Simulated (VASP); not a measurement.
# CaYTa3Si3O16 (P1) in VASP: further runs

CaYTa3Si3O16 is run at these levels: PBE; tasks: single point.

All numbers are computed with VASP 6.6.1; they aren't measurements. Logs are shortened: lines on timing, memory, paths and dates and some standing lists are left out, and cuts for length are marked.

### 1 The cell of the first run

The typed cell holds 24 atoms: a = 6.722 Å, b = 7.436 Å, c = 7.821 Å, α = 57.51°, β = 62.75°, γ = 60.14°.

### 2 Single point, PBE

The input, INCAR:

```
ALGO = Normal
EDIFF = 1E-6
ENCUT = 520
GGA = PE
ISIF = 2
ISMEAR = 0
ISYM = 0
LASPH = T
LCHARG = F
LREAL = Auto
LWAVE = F
NBANDS = 99
NELM = 60
PREC = Accurate
SIGMA = 0.1
```

The input, KPOINTS:

```
k-points
0
Gamma
  3 3 3
```

The input, POSCAR:

```
CaYTa3Si3O16
1.0
   -4.7954525841      4.7073444245      0.1832031907
   -4.9513982862      0.0272574886      5.5481068598
    0.2832692576      5.1738168728      5.8586336060
O Si Ca Y Ta
16 3 1 1 3
Direct
    0.9377957362      0.7815382937      0.3081784434
    0.4415532753      0.7668783155      0.3418329269
    0.8017094220      0.4302560260      0.4584683773
    0.8512338418      0.9672110201      0.9315413153
    0.3472392892      0.4974351367      0.3185057699
    0.2836268330      0.9143142707      0.9792886898
    0.8873057023      0.2659794369      0.9745692112
    0.4344909812      0.3065392888      0.8437970099
    0.7270320049      0.6621858259      0.9995589687
    0.1336133550      0.5331095629      0.1059724203
    0.5413490016      0.1127162513      0.2232431382
    0.4711452333      0.7919980571      0.6455253279
    0.1536731385      0.1418160283      0.1862648045
    0.1296709099      0.5921536711      0.6669674663
    0.6128354296      0.1298563868      0.5377762295
    0.1761636142      0.2096466142      0.5242897519
    0.9844324129      0.9781465622      0.0595001067
    0.4665217340      0.0481823222      0.4795043362
    0.0655277995      0.4950639751      0.3582478200
    0.0073223439      0.9854640526      0.5506748203
    0.5067996018      0.5395706966      0.9624239563
    0.5043177155      0.9678583199      0.0664303017
    0.0449181961      0.4351725778      0.9695496452
    0.4802419831      0.4519747829      0.5221981443
```

Potentials or basis: VASP PAW PBE potentials, release 64 (O, Si, Ca_sv, Y_sv, Ta_pv).

Started as:

```bash
cat potpaw_PBE.64/O/POTCAR potpaw_PBE.64/Si/POTCAR potpaw_PBE.64/Ca_sv/POTCAR potpaw_PBE.64/Y_sv/POTCAR potpaw_PBE.64/Ta_pv/POTCAR > POTCAR
mpirun -np 1 vasp_std > vasp.out
```

OUTCAR:

```text
EDIFF = 1E-6
   ENCUT = 520
   GGA = PE
   ISIF = 2
   ISMEAR = 0
   ISYM = 0
   LASPH = T
   LREAL = Auto
   NELM = 60
   PREC = Accurate

 ion  position               nearest neighbor table
   1  0.938  0.782  0.308-  17 1.69  19 1.74
   2  0.442  0.767  0.342-  22 1.84  24 1.93
   3  0.802  0.430  0.458-  19 1.78  24 1.92
   4  0.851  0.967  0.932-  17 1.67  22 2.07
   5  0.347  0.497  0.319-  19 1.78  24 1.97  21 2.38
   6  0.284  0.914  0.979-  17 1.70  22 2.15  21 2.47
   7  0.887  0.266  0.975-  17 1.71  23 1.99  21 2.35
   8  0.434  0.307  0.844-  24 2.07  22 2.11  23 2.21  21 2.66
   9  0.727  0.662  1.000-  23 1.96  22 2.20  21 2.26
  10  0.134  0.533  0.106-  19 1.70  23 1.97  21 2.24
  11  0.541  0.113  0.223-  18 1.67  22 2.17  17 2.54  21 2.65
  12  0.471  0.792  0.646-  18 1.62  21 2.20
  13  0.154  0.142  0.186-  23 1.93  22 2.09  20 2.34
  14  0.130  0.592  0.667-  23 1.94  24 2.07  20 2.34
  15  0.613  0.130  0.538-  18 1.69  24 2.05  20 2.34
  16  0.176  0.210  0.524-  18 1.69  19 1.76  20 2.33
  17  0.984  0.978  0.060-   4 1.67   1 1.69   6 1.70   7 1.71  11 2.54  19 2.98  22 3.24  23 3.28
                            21 3.52  21 3.71
  18  0.467  0.048  0.480-  12 1.62  11 1.67  15 1.69  16 1.69  19 3.04  20 3.10  24 3.24  21 3.64
                            21 3.73
  19  0.066  0.495  0.358-  10 1.70   1 1.74  16 1.76   3 1.78   5 1.78  17 2.98  18 3.04  21 3.16
                            23 3.37
  20  0.007  0.985  0.551-  16 2.33  13 2.34  15 2.34  14 2.34  18 3.10
  21  0.507  0.540  0.962-  12 2.20  10 2.24   9 2.26   7 2.35   5 2.38   6 2.47  11 2.65   8 2.66
                            19 3.16  23 3.32  17 3.52  23 3.53  18 3.64  22 3.68  17 3.71  18 3.73
  22  0.504  0.968  0.066-   2 1.84   4 2.07  13 2.09   8 2.11   6 2.15  11 2.17   9 2.20  17 3.24
                            23 3.29  24 3.58  21 3.68  21 3.88
  23  0.045  0.435  0.970-  13 1.93  14 1.94   9 1.96  10 1.97   7 1.99   8 2.21  17 3.28  22 3.29
                            21 3.32  24 3.37  19 3.37  21 3.53
  24  0.480  0.452  0.522-   3 1.92   2 1.93   5 1.97  15 2.05   8 2.07  14 2.07  18 3.24  23 3.37
                            22 3.58  21 3.92

IMPORTANT INFORMATION: All symmetrisations will be switched off!
NOSYMM: (Re-)initialisation of all symmetry stuff for point group C_1.

----------------------------------------------------------------------------------------

                                     Primitive cell

  volume of cell :     276.1433

  direct lattice vectors                    reciprocal lattice vectors
    -4.795452584  4.707344424  0.183203191    -0.103370973  0.110739754 -0.092797301
    -4.951398286  0.027257489  5.548106860    -0.096438155 -0.101927875  0.094676363
     0.283269258  5.173816873  5.858633606     0.094559094  0.093062462  0.083931888

  length of vectors
     6.722277919  7.436301345  7.821266536     0.177651879  0.169272630  0.156992375

  position of ions in fractional coordinates (direct lattice)
     0.937795736  0.781538294  0.308178443
     0.441553275  0.766878316  0.341832927
     0.801709422  0.430256026  0.458468377
     0.851233842  0.967211020  0.931541315
     0.347239289  0.497435137  0.318505770
     0.283626833  0.914314271  0.979288690
[... 16 lines left out ...]
     0.044918196  0.435172578  0.969549645
     0.480241983  0.451974783  0.522198144

  ion indices of the primitive-cell ions
   primitive index   ion index
                 1           1
                 2           2
                 3           3
                 4           4
                 5           5
                 6           6
[... 16 lines left out ...]
                23          23
                24          24

----------------------------------------------------------------------------------------

 KPOINTS: k-points

Automatic generation of k-mesh.
 Grid dimensions read from file:
 generate k-points for:    3    3    3

 Generating k-lattice:

  Cartesian coordinates                     Fractional coordinates (reciprocal lattice)
    -0.034456991  0.036913251 -0.030932434     0.333333333 -0.000000000  0.000000000
    -0.032146052 -0.033975958  0.031558788    -0.000000000  0.333333333  0.000000000
     0.031519698  0.031020821  0.027977296     0.000000000  0.000000000  0.333333333

  Length of vectors
     0.059217293  0.056424210  0.052330792

  Shift w.r.t. Gamma in fractional coordinates (k-lattice)
     0.000000000  0.000000000  0.000000000

 Subroutine IBZKPT returns following result:
 ===========================================

 Found     14 irreducible k-points:

 Following reciprocal coordinates:
            Coordinates               Weight
  0.000000  0.000000  0.000000      1.000000
  0.333333  0.000000 -0.000000      2.000000
  0.000000  0.333333 -0.000000      2.000000
  0.333333  0.333333 -0.000000      2.000000
 -0.333333  0.333333 -0.000000      2.000000
  0.000000 -0.000000  0.333333      2.000000
  0.333333 -0.000000  0.333333      2.000000
 -0.333333  0.000000  0.333333      2.000000
  0.000000  0.333333  0.333333      2.000000
  0.333333  0.333333  0.333333      2.000000
 -0.333333  0.333333  0.333333      2.000000
  0.000000 -0.333333  0.333333      2.000000
  0.333333 -0.333333  0.333333      2.000000
 -0.333333 -0.333333  0.333333      2.000000
   k-points           NKPTS =     14   k-points in BZ     NKDIM =     14   number of bands    NBANDS=     99
   number of dos      NEDOS =    301   number of ions     NIONS =     24
   total plane-waves  NPLWV = 168000
   dimension x,y,z NGX =    50 NGY =   56 NGZ =   60
   dimension x,y,z NGXF=   100 NGYF=  112 NGZF=  120
   ions per type =              16   3   1   1   3
   NGX,Y,Z   is equivalent  to a cutoff of  12.37, 12.52, 12.75 a.u.
   NGXF,Y,Z  is equivalent  to a cutoff of  24.73, 25.04, 25.51 a.u.
 SYSTEM =  unknown system
   PREC   = accura    normal or accurate (medium, high low for compatibility)
   ISTART =      0    job   : 0-new  1-cont  2-samecut
   ICHARG =      2    charge: 1-file 2-atom 10-const
   ISPIN  =      1    spin polarized calculation?
   LNONCOLLINEAR =      F non collinear calculations
   LSORBIT =      F    spin-orbit coupling
   LASPH  =      T    aspherical Exc in radial PAW
   ENCUT  =  520.0 eV  38.22 Ry    6.18 a.u.  12.50 13.83 14.54*2*pi/ulx,y,z
   NELM   =     60;   NELMIN=  2; NELMDL= -5     # of ELM steps
   EDIFF  = 0.1E-05   stopping-criterion for ELM
   LREAL  =      T    real-space projection
   EDIFFG = 0.1E-04   stopping-criterion for IOM
   NSW    =      0    number of steps for IOM
   IBRION =     -1    ionic relax: 0-MD 1-quasi-New 2-CG
   NFREE  =      0    steps in history (QN), initial steepest desc. (CG)
   ISIF   =      2    stress and relaxation
   ISYM   =      0    0-nonsym 1-usesym 2-fastsym
   POTIM  = 0.5000    time-step for ionic-motion
   TEBEG  =    0.0;   TEEND  =   0.0 temperature during run
   PSTRESS=    0.0 pullay stress
   NELECT =     162.0000    total number of electrons
   NUPDOWN=      -1.0000    fix difference up-down
   EMIN   =  10.00;   EMAX   =-10.00  energy-range for DOS
   EFERMI =   0.00;   METHOD = LEGACY
   ISMEAR =     0;   SIGMA  =   0.10  broadening in eV -4-tet -1-fermi 0-gaus
   EFERMI_NEDOS =   21; number of points for ismear=-14 and -15
   IALGO  =     38    algorithm
   IMIX   =      4    mixing-type and parameters
     AMIX     =   0.40;   BMIX     =  1.00
     AMIX_MAG =   1.60;   BMIX_MAG =  1.00
  volume/ion in A,a.u.               =      11.51        77.65
  Fermi-wavevector in a.u.,A,eV,Ry     =   1.370466  2.589806 25.554161  1.878178
  Thomas-Fermi vector in A             =   2.496250
   LORBIT       =      0    0 simple, 1 ext, 2 COOP (PROOUT), +10 PAW based schemes
   GGA     = PE    functional components
   LHFCALC =     F    Hartree Fock is set to
   AEXX    =    0.0000 exact exchange contribution
   IVDW    =     0    specifies the selected vdW correction
   LEPSILON=     F    determine dielectric tensor
   LRPA    =     F    only Hartree local field effects (RPA)
 non-spin polarized calculation
 Gauss-broadening in eV      SIGMA  =   0.10
  energy-cutoff  :      520.00
  volume of cell :      276.14
 maximum number of plane-waves:      7457
 NGX is ok and might be reduce to    50

 number of electron     162.0000002 magnetization

 Free energy of the ion-electron system (eV)
  ---------------------------------------------------
  ext. energy  EPLUGINS =         0.00000000
  ---------------------------------------------------
  free energy    TOTEN  =      -206.56961929 eV

  energy without entropy =     -206.56961929  energy(sigma->0) =     -206.56961929

 E-fermi :   3.8503     XC(G=0): -10.8397

 val. band max:        3.4024777468   @ k =   0.0000   0.0000   0.0000
 cond. band min:       6.4896652729   @ k =   0.3333  -0.0000   0.3333
 fundamental gap:      3.0871875261
 Fermi energy:         3.8503407423

 k-point     1 :       0.0000    0.0000    0.0000
  band No.  band energies     occupation
      1     -37.1474      2.00000
      2     -35.0076      2.00000
      3     -31.7013      2.00000
      4     -31.5251      2.00000
      5     -31.4916      2.00000
      6     -31.4720      2.00000
[... 85 lines left out ...]
     92       9.0501      0.00000
     93       9.4282      0.00000

 k-point     2 :       0.3333    0.0000   -0.0000
  band No.  band energies     occupation
      1     -37.1476      2.00000
      2     -35.0077      2.00000
      3     -31.7007      2.00000
      4     -31.5193      2.00000
      5     -31.4867      2.00000
      6     -31.4703      2.00000
[... 1141 lines left out ...]
     92       9.1984      0.00000
     93       9.3455      0.00000

 k-point    14 :      -0.3333   -0.3333    0.3333
  band No.  band energies     occupation
      1     -37.1476      2.00000
      2     -35.0076      2.00000
      3     -31.6875      2.00000
      4     -31.5236      2.00000
      5     -31.4933      2.00000
      6     -31.4765      2.00000
[... 85 lines left out ...]
     92       9.0629      0.00000
     93       9.4378      0.00000
 [bands above 93 left out]

------------------------ aborting loop because EDIFF is reached ----------------------------------------

  FORCE on cell =-STRESS in cart. coord.  units (eV):
  Direction    XX          YY          ZZ          XY          YZ          ZX
  --------------------------------------------------------------------------------------
  -------------------------------------------------------------------------------------
  Total        1.0097241      1.0397594      0.6750423      0.2194459     -0.0201507     -0.0223056
  in kB        5.8583979      6.0326621      3.9165809      1.2732204     -0.1169139     -0.1294164
  external PRESSURE =       5.2692137 kB  Pullay stress =       0.0000000 kB

 VOLUME and BASIS-vectors are now :
 -----------------------------------------------------------------------------
  energy-cutoff  :      520.00
  volume of cell :      276.14
      direct lattice vectors                 reciprocal lattice vectors
    -4.795452584  4.707344424  0.183203191    -0.103370973  0.110739754 -0.092797301
    -4.951398286  0.027257489  5.548106860    -0.096438155 -0.101927875  0.094676363
     0.283269258  5.173816873  5.858633606     0.094559094  0.093062462  0.083931888

 POSITION                                       TOTAL-FORCE (eV/Angst)
 -----------------------------------------------------------------------------------
     -8.27956      6.03029      6.31337         0.012201      0.009243      0.025918
     -5.81774      3.86803      6.33829         0.061571      0.058545      0.052502
     -5.84506      6.15768      5.21998        -0.074050      0.057221     -0.017480
     -8.60722      8.85304     10.97970        -0.000497     -0.015200     -0.036538
     -4.03795      3.29602      4.68945        -0.002051     -0.050505     -0.045150
     -5.60985      6.42671     10.86197        -0.009454      0.013967     -0.036261
[... 16 lines left out ...]
     -2.09547      5.23958      8.10285        -0.036400     -0.003891      0.023479
     -4.39296      4.97474      5.65495         0.053435      0.038365      0.034535
 -----------------------------------------------------------------------------------
    total drift:                                0.003657      0.004145     -0.014027

  FREE ENERGIE OF THE ION-ELECTRON SYSTEM (eV)
  ---------------------------------------------------
  free  energy   TOTEN  =      -206.5696192884 eV

  energy  without entropy=     -206.5696192884  energy(sigma->0) =     -206.56961929
```

It took 18 min on 1 thread of Intel Xeon Platinum 8488C (Sapphire Rapids), shared host; peak memory 0.58 GiB.

Results:

```yaml
Free_energy: -206.5696 eV
Pressure: 0.5 GPa
Largest_force: 0.140 eV/Å
Band_gap_on_the_k_mesh: 3.09 eV
```

Forces on the atoms (eV/Å):
```
O    0.012  0.009  0.026
O    0.062  0.059  0.053
O   -0.074  0.057 -0.017
O    0.000 -0.015 -0.037
O   -0.002 -0.051 -0.045
O   -0.009  0.014 -0.036
O    0.048 -0.030 -0.020
O   -0.007  0.011  0.019
O    0.031 -0.056  0.039
O   -0.038  0.026  0.027
O   -0.030 -0.017 -0.013
O    0.061  0.052 -0.018
O    0.068  0.076 -0.005
O   -0.045 -0.073 -0.042
O    0.010  0.005 -0.022
O   -0.012 -0.006  0.022
Si  -0.007 -0.022  0.021
Si  -0.022  0.007  0.014
Si   0.039 -0.005  0.023
Ca   0.016  0.011  0.010
Y   -0.009 -0.010 -0.009
Ta  -0.108 -0.077 -0.046
Ta  -0.036 -0.004  0.023
Ta   0.053  0.038  0.035
```

Levels at points of the mesh, in eV from the valence-band top:
```csv
k point,band 79,band 80,band 81,band 82,band 83,band 84
"(0.00, 0.00, 0.00)",-0.59,-0.21,0.00,3.12,3.24,3.57
```

Caveat: spin-orbit coupling is left out, which moves the levels of the heavy elements. A k mesh can miss the band edges.

(Continued in part 2 of 2.)
